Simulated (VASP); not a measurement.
Nb2AlB5: single point with PBE

The system is Nb2AlB5.

```
CELL_PARAMETERS angstrom
3.99222 0.00000 0.00000
-1.99611 3.45737 0.00000
0.00000 0.00000 7.34435
ATOMIC_POSITIONS crystal
Al 0.00000 0.00000 0.00000
Nb 0.33333 0.66667 0.66698
Nb 0.66667 0.33333 0.33302
B 0.33333 0.66667 0.35861
B 0.66667 0.33333 0.64139
B 0.00000 0.00000 0.50000
B 0.00000 0.00000 0.72468
B 0.00000 0.00000 0.27532
```

The cell was generated, and may not be a known phase.

```
Program                : VASP 6.6.1
Task                   : single point
Functional             : PBE
Potentials or basis    : VASP PAW PBE potentials, release 64 (Al, Nb_sv, B)
Cutoff                 : 500 eV
k mesh                 : 4 × 4 × 3
Occupations            : gaussian, width 0.2 eV
Spin                   : no spin polarisation
Dipole correction      : no
Further INCAR settings : ALGO = Normal; EDIFF = 1e-06; NBANDS = 32
```

* Pressure: -0.1 GPa
* Largest force: 0.022 eV/Å
* Band gap on the k mesh: zero (bands 22 and 23 overlap by 0.86 eV)

Forces on the atoms (eV/Å):
```
Al   0.000  0.000  0.000
Nb   0.000  0.000 -0.011
Nb   0.000  0.000  0.011
B    0.000  0.000 -0.005
B    0.000  0.000  0.005
B    0.000  0.000  0.000
B    0.000  0.000  0.022
B    0.000  0.000 -0.022
```

Stress tensor (GPa, compression positive):
```
-0.29  0.00  0.00
 0.00 -0.29  0.00
 0.00  0.00  0.33
```

Levels at points of the mesh, in eV from the Fermi level:
```tsv
k point	band 19	band 20	band 21	band 22	band 23	band 24	band 25	band 26
(0.00, 0.00, 0.00)	-2.37	-0.10	-0.10	-0.03	-0.03	1.24	1.56	2.42
(0.50, 0.00, 0.00)	-1.99	-1.89	-1.09	-1.06	-0.57	-0.53	1.27	1.99
```

It took 66 s on 1 thread of Intel Xeon 8481C, with other jobs on the host, peak memory 0.21 GiB.

Caveat: the k points lie up to 0.45 Å⁻¹ apart, too coarse for converged energies and pressures of a metal.
